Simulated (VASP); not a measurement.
# Hf3H4 (I4/mmm) in VASP: single point with PBE

Aim: the single point of Hf3H4 with PBE.

All numbers are computed with VASP 6.6.1; they aren't measurements. Logs are shortened: lines on timing, memory, paths and dates and some standing lists are left out, and cuts for length are marked.

## 1. The cell of the first run

Symmetry: I4/mmm, No. 139, tetragonal system. The conventional cell has a = 3.298 Å, b = 3.298 Å, c = 14.193 Å, α = 90.00°, β = 90.00°, γ = 90.00°. Within 2.7 Å of Hf (site symmetry 4/mmm) lie 8 H at 2.03 Å. Within 2.8 Å of Hf (site symmetry 4mm) lie 4 H at 2.12 Å. H (site symmetry 2mm) has 4 Hf at 2.03 to 2.12 Å and 5 H at 2.33 to 2.37 Å within 2.7 Å.

## 2. Single point, PBE

Input file INCAR:

```
  PREC = Accurate
  ENCUT = 520
  EDIFF = 1E-6
  ISMEAR = 0
  SIGMA = 0.1
  LREAL = F
  LASPH = T
  NELM = 80
  ALGO = Normal
  ISIF = 2
  LWAVE = F
  LCHARG = T
  GGA = PE
  LELF = T
  LVHAR = T
  NBANDS = 26
```

Input file KPOINTS:

```
Automatic mesh
0
Gamma
  14 14 14
```

Input file POSCAR:

```
Hf3H4
1.0
   -1.6489939275      1.6489939275      7.0962919009
    1.6489939275     -1.6489939275      7.0962919009
    1.6489939275      1.6489939275     -7.0962919009
Hf H
3 4
Direct
    0.0000000000      0.0000000000      0.0000000000
    0.3223965708      0.3223965708      0.0000000000
    0.6776034292      0.6776034292      0.0000000000
    0.5836593325      0.0836593325      0.5000000000
    0.0836593325      0.5836593325      0.5000000000
    0.4163406675      0.9163406675      0.5000000000
    0.9163406675      0.4163406675      0.5000000000
```

Potentials or basis: VASP PAW PBE potentials, release 64 (Hf_pv, H).

Command:

```bash
$ cat potpaw_PBE.64/Hf_pv/POTCAR potpaw_PBE.64/H/POTCAR > POTCAR
$ mpirun -np 1 vasp_std > vasp.out
```

OUTCAR:

```text
PREC = Accurate
   ENCUT = 520
   EDIFF = 1E-6
   ISMEAR = 0
   LREAL = F
   LASPH = T
   NELM = 80
   ISIF = 2
   GGA = PE

 ion  position               nearest neighbor table
   1  0.000  0.000  0.000-   4 2.03   5 2.03   6 2.03   7 2.03   4 2.03   5 2.03   7 2.03   6 2.03
                             2 3.43   3 3.43   2 3.43   3 3.43   2 3.43   3 3.43   3 3.43   2 3.43
   2  0.322  0.322  0.000-   7 2.12   6 2.12   6 2.12   7 2.12   3 3.11   3 3.11   3 3.11   3 3.11
                             1 3.43   1 3.43   1 3.43   1 3.43
   3  0.678  0.678  0.000-   4 2.12   5 2.12   4 2.12   5 2.12   2 3.11   2 3.11   2 3.11   2 3.11
                             1 3.43   1 3.43   1 3.43   1 3.43
   4  0.584  0.084  0.500-   1 2.03   1 2.03   3 2.12   3 2.12
   5  0.084  0.584  0.500-   1 2.03   1 2.03   3 2.12   3 2.12
   6  0.416  0.916  0.500-   1 2.03   1 2.03   2 2.12   2 2.12
   7  0.916  0.416  0.500-   1 2.03   1 2.03   2 2.12   2 2.12

  LATTYP: Found a body centered tetragonal cell.
 ALAT       =     3.2979878550
 C/A-ratio  =     4.3034069335

  Lattice vectors:

 A1 = (  -1.6489939275,   1.6489939275,   7.0962919009)
 A2 = (   1.6489939275,  -1.6489939275,   7.0962919009)
 A3 = (   1.6489939275,   1.6489939275,  -7.0962919009)

Analysis of symmetry for initial positions (statically):
=====================================================================
 Subroutine PRICEL returns:
 Original cell was already a primitive cell.

 Routine SETGRP: Setting up the symmetry group for a
 body centered tetragonal supercell.

 Subroutine GETGRP returns: Found 16 space group operations
 (whereof 16 operations were pure point group operations)
 out of a pool of 16 trial point group operations.

The static configuration has the point symmetry D_4h.

Analysis of symmetry for dynamics (positions and initial velocities):
=====================================================================
 Subroutine PRICEL returns:
 Original cell was already a primitive cell.

 Routine SETGRP: Setting up the symmetry group for a
 body centered tetragonal supercell.

 Subroutine GETGRP returns: Found 16 space group operations
 (whereof 16 operations were pure point group operations)
 out of a pool of 16 trial point group operations.

The dynamic configuration has the point symmetry D_4h.

 Subroutine INISYM returns: Found 16 space group operations
 (whereof 16 operations are pure point group operations),
 and found     1 'primitive' translations

----------------------------------------------------------------------------------------

                                     Primitive cell

  volume of cell :      77.1844

  direct lattice vectors                    reciprocal lattice vectors
    -1.648993928  1.648993928  7.096291901     0.000000000  0.303215186  0.070459334
     1.648993928 -1.648993928  7.096291901     0.303215186  0.000000000  0.070459334
     1.648993928  1.648993928 -7.096291901     0.303215186  0.303215186  0.000000000

  length of vectors
     7.469653318  7.469653318  7.469653318     0.311294020  0.311294020  0.428811028

  position of ions in fractional coordinates (direct lattice)
     0.000000000  0.000000000  0.000000000
     0.322396571  0.322396571  0.000000000
     0.677603429  0.677603429  0.000000000
     0.583659332  0.083659332  0.500000000
     0.083659332  0.583659332  0.500000000
     0.416340668  0.916340668  0.500000000
     0.916340668  0.416340668  0.500000000

  ion indices of the primitive-cell ions
   primitive index   ion index
                 1           1
                 2           2
                 3           3
                 4           4
                 5           5
                 6           6
                 7           7

----------------------------------------------------------------------------------------

 KPOINTS: Automatic mesh

Automatic generation of k-mesh.
 Grid dimensions read from file:
 generate k-points for:   14   14   14

 Generating k-lattice:

  Cartesian coordinates                     Fractional coordinates (reciprocal lattice)
     0.000000000  0.021658228  0.005032810     0.071428571 -0.000000000  0.000000000
     0.021658228  0.000000000  0.005032810    -0.000000000  0.071428571  0.000000000
     0.021658228  0.021658228  0.000000000     0.000000000  0.000000000  0.071428571

  Length of vectors
     0.022235287  0.022235287  0.030629359

  Shift w.r.t. Gamma in fractional coordinates (k-lattice)
     0.000000000  0.000000000  0.000000000

 Subroutine IBZKPT returns following result:
 ===========================================

 Found    244 irreducible k-points:

 Following reciprocal coordinates:
            Coordinates               Weight
  0.000000  0.000000  0.000000      1.000000
  0.071429  0.000000  0.000000      8.000000
  0.142857  0.000000  0.000000      8.000000
  0.214286  0.000000  0.000000      8.000000
  0.285714  0.000000  0.000000      8.000000
  0.357143  0.000000  0.000000      8.000000
[... 16 lines left out ...]
  0.214286  0.142857  0.000000     16.000000
  0.285714  0.142857  0.000000     16.000000
 [... further k-points ...]
   k-points           NKPTS =    244   k-points in BZ     NKDIM =    244   number of bands    NBANDS=     26
   number of dos      NEDOS =    301   number of ions     NIONS =      7
   total plane-waves  NPLWV = 175616
   dimension x,y,z NGX =    56 NGY =   56 NGZ =   56
   dimension x,y,z NGXF=   112 NGYF=  112 NGZF=  112
   ions per type =               3   4
   NGX,Y,Z   is equivalent  to a cutoff of  12.46, 12.46, 12.46 a.u.
   NGXF,Y,Z  is equivalent  to a cutoff of  24.93, 24.93, 24.93 a.u.
 SYSTEM =  unknown system
   PREC   = accura    normal or accurate (medium, high low for compatibility)
   ISTART =      0    job   : 0-new  1-cont  2-samecut
   ICHARG =      2    charge: 1-file 2-atom 10-const
   ISPIN  =      1    spin polarized calculation?
   LNONCOLLINEAR =      F non collinear calculations
   LSORBIT =      F    spin-orbit coupling
   LASPH  =      T    aspherical Exc in radial PAW
   ENCUT  =  520.0 eV  38.22 Ry    6.18 a.u.  13.89 13.89 13.89*2*pi/ulx,y,z
   NELM   =     80;   NELMIN=  2; NELMDL= -5     # of ELM steps
   EDIFF  = 0.1E-05   stopping-criterion for ELM
   LREAL  =      F    real-space projection
   EDIFFG = 0.1E-04   stopping-criterion for IOM
   NSW    =      0    number of steps for IOM
   IBRION =     -1    ionic relax: 0-MD 1-quasi-New 2-CG
   NFREE  =      0    steps in history (QN), initial steepest desc. (CG)
   ISIF   =      2    stress and relaxation
   ISYM   =      2    0-nonsym 1-usesym 2-fastsym
   POTIM  = 0.5000    time-step for ionic-motion
   TEBEG  =    0.0;   TEEND  =   0.0 temperature during run
   PSTRESS=    0.0 pullay stress
   NELECT =      34.0000    total number of electrons
   NUPDOWN=      -1.0000    fix difference up-down
   EMIN   =  10.00;   EMAX   =-10.00  energy-range for DOS
   EFERMI =   0.00;   METHOD = LEGACY
   ISMEAR =     0;   SIGMA  =   0.10  broadening in eV -4-tet -1-fermi 0-gaus
   EFERMI_NEDOS =   21; number of points for ismear=-14 and -15
   IALGO  =     38    algorithm
   IMIX   =      4    mixing-type and parameters
     AMIX     =   0.40;   BMIX     =  1.00
     AMIX_MAG =   1.60;   BMIX_MAG =  1.00
  volume/ion in A,a.u.               =      11.03        74.41
  Fermi-wavevector in a.u.,A,eV,Ry     =   1.245636  2.353911 21.110935  1.551610
  Thomas-Fermi vector in A             =   2.379850
   LORBIT       =      0    0 simple, 1 ext, 2 COOP (PROOUT), +10 PAW based schemes
   GGA     = PE    functional components
   LHFCALC =     F    Hartree Fock is set to
   AEXX    =    0.0000 exact exchange contribution
   IVDW    =     0    specifies the selected vdW correction
   LEPSILON=     F    determine dielectric tensor
   LRPA    =     F    only Hartree local field effects (RPA)
 non-spin polarized calculation
 Gauss-broadening in eV      SIGMA  =   0.10
  energy-cutoff  :      520.00
  volume of cell :       77.18
 maximum number of plane-waves:      2119
   NGX = 27   NGY = 27   NGZ = 27

 number of electron      34.0000000 magnetization

 Free energy of the ion-electron system (eV)
  ---------------------------------------------------
  ext. energy  EPLUGINS =         0.00000000
  ---------------------------------------------------
  free energy    TOTEN  =       -46.25174533 eV

  energy without entropy =      -46.24072449  energy(sigma->0) =      -46.24623491

 E-fermi :   4.6556     XC(G=0): -11.2439

 val. band max:        4.6525027065   @ k =   0.2143   0.2143   0.0714
 cond. band min:       4.6556765495   @ k =   0.2857   0.0000   0.0000
 fundamental gap:      0.0031738430
 Fermi energy:         4.6555912983

 k-point     1 :       0.0000    0.0000    0.0000
  band No.  band energies     occupation
      1     -26.5536      2.00000
      2     -26.3197      2.00000
      3     -26.3197      2.00000
      4     -26.1144      2.00000
      5     -25.7718      2.00000
      6     -25.7718      2.00000
[... 18 lines left out ...]
     25       8.1211      0.00000
     26       8.3993      0.00000

 k-point     2 :       0.0714    0.0000    0.0000
  band No.  band energies     occupation
      1     -26.5515      2.00000
      2     -26.3411      2.00000
      3     -26.3183      2.00000
      4     -26.1059      2.00000
      5     -25.8011      2.00000
      6     -25.7681      2.00000
[... 18 lines left out ...]
     25       8.0299      0.00000
     26       8.5483      0.00000

 k-point     3 :       0.1429    0.0000    0.0000
  band No.  band energies     occupation
      1     -26.5453      2.00000
      2     -26.3966      2.00000
      3     -26.3145      2.00000
      4     -26.0877      2.00000
      5     -25.8581      2.00000
      6     -25.7574      2.00000
[... 572 lines left out ...]
 k-point    23 :       0.2143    0.1429    0.0000
  band No.  band energies     occupation
      1     -26.5220      2.00000
      2     -26.4615      2.00000
      3     -26.3791      2.00000
      4     -26.0606      2.00000
      5     -25.9166      2.00000
      6     -25.8310      2.00000
[... 18 lines left out ...]
     25       8.9649      0.00000
     26       9.9637      0.00000

 k-point    24 :       0.2857    0.1429    0.0000
  band No.  band energies     occupation
      1     -26.5389      2.00000
      2     -26.5074      2.00000
      3     -26.3717      2.00000
      4     -26.0626      2.00000
      5     -25.9825      2.00000
      6     -25.8144      2.00000
[... 18 lines left out ...]
     25       9.0265      0.00000
     26      10.1328      0.00000

 [... further k-points ...]

------------------------ aborting loop because EDIFF is reached ----------------------------------------

  FORCE on cell =-STRESS in cart. coord.  units (eV):
  Direction    XX          YY          ZZ          XY          YZ          ZX
  --------------------------------------------------------------------------------------
  -------------------------------------------------------------------------------------
  Total       -0.3451489     -0.3451489     -0.3289810      0.0000000      0.0000000      0.0000000
  in kB       -7.1645265     -7.1645265     -6.8289178      0.0000000      0.0000000      0.0000000
  external PRESSURE =      -7.0526569 kB  Pullay stress =       0.0000000 kB

 VOLUME and BASIS-vectors are now :
 -----------------------------------------------------------------------------
  energy-cutoff  :      520.00
  volume of cell :       77.18
      direct lattice vectors                 reciprocal lattice vectors
    -1.648993928  1.648993928  7.096291901     0.000000000  0.303215186  0.070459334
     1.648993928 -1.648993928  7.096291901     0.303215186  0.000000000  0.070459334
     1.648993928  1.648993928 -7.096291901     0.303215186  0.303215186  0.000000000

 POSITION                                       TOTAL-FORCE (eV/Angst)
 -----------------------------------------------------------------------------------
      0.00000      0.00000      0.00000        -0.000000     -0.000000     -0.000000
      0.00000      0.00000      4.57564         0.000000      0.000000      0.009724
      0.00000      0.00000      9.61694         0.000000      0.000000     -0.009724
     -0.00000      1.64899      1.18734        -0.000000      0.000000     -0.000790
      1.64899     -0.00000      1.18734         0.000000     -0.000000     -0.000790
      1.64899     -0.00000      5.90895         0.000000     -0.000000      0.000790
     -0.00000      1.64899      5.90895        -0.000000      0.000000      0.000790
 -----------------------------------------------------------------------------------
    total drift:                                0.000000     -0.000000      0.000000

  FREE ENERGIE OF THE ION-ELECTRON SYSTEM (eV)
  ---------------------------------------------------
  free  energy   TOTEN  =       -46.2517453309 eV

  energy  without entropy=      -46.2407244944  energy(sigma->0) =      -46.24623491
```

It took 14 min on 1 thread of Intel Xeon 6975P-C (Granite Rapids), shared host; peak memory 0.7 GiB.

What came out:

- Free energy: -46.2517 eV
- Pressure: -0.7 GPa
- Largest force: 0.010 eV/Å
- Band gap on the k mesh: zero (bands 17 and 18 overlap by 1.42 eV)

Forces in eV/Å, atoms in the order of the input:
```
Hf   0.000  0.000  0.000
Hf   0.000  0.000  0.010
Hf   0.000  0.000 -0.010
H    0.000  0.000 -0.001
H    0.000  0.000 -0.001
H    0.000  0.000  0.001
H    0.000  0.000  0.001
```

Levels at points of the mesh, in eV from the Fermi level:
```csv
k point,band 15,band 16,band 17,band 18,band 19,band 20
"(0.00, 0.00, 0.00)",-1.52,0.14,0.57,0.57,0.73,1.88
"(0.50, 0.00, 0.00)",-1.23,-0.76,0.33,0.64,0.89,1.30
"(0.50, 0.50, 0.00)",-2.55,-2.23,-0.09,0.02,2.11,2.17
"(0.50, 0.50, 0.50)",-2.20,-0.99,0.95,0.95,0.96,1.56
```

Caveat: spin-orbit coupling is left out, which moves the levels of the heavy elements.
